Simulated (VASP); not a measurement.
A run of VASP 6.6.1:

The input INCAR:

```
SYSTEM = GeW
PREC = Accurate ; ENCUT = 500
EDIFF = 1E-7 ; ISMEAR = 0
SIGMA = 0.1 ; LREAL = .FALSE.
LASPH = .TRUE. ; NELM = 120
ALGO = Normal ; ISIF = 3
LWAVE = .FALSE. ; LCHARG = .FALSE.
GGA = PE ; IBRION = 2
NSW = 90 ; EDIFFG = -0.04
GGA_COMPAT = .FALSE. ; NELMIN = 4
```

File KPOINTS:

```
Automatic mesh
0
G
  6 6 6
  0 0 0
```

Contents of POSCAR:

```
GeW
1.0
    3.3771410000      0.0000000000      0.0000000000
    0.0000000000      3.3771410000      0.0000000000
    0.0000000000      0.0000000000      3.3771410000
Ge W
1 1
Direct
    0.5000000000      0.5000000000      0.5000000000
    0.0000000000      0.0000000000      0.0000000000
```

Potentials or basis: VASP PAW PBE potentials, release 64 (Ge_d, W_sv).

Launch:

```sh
$ cat potpaw_PBE.64/Ge_d/POTCAR potpaw_PBE.64/W_sv/POTCAR > POTCAR
$ mpirun -np 1 vasp_std > vasp.out
```

Hardware: 1 thread of Intel(R) Xeon(R) Processor (Emerald Rapids), on a shared host.

Estimate the wall time of this run.

Wall time 65 s on 1 thread of Intel(R) Xeon(R) Processor (Emerald Rapids) (shared host), peak memory 0.18 GiB. Counts: scf iterations 54, k points 20, ion steps 5.
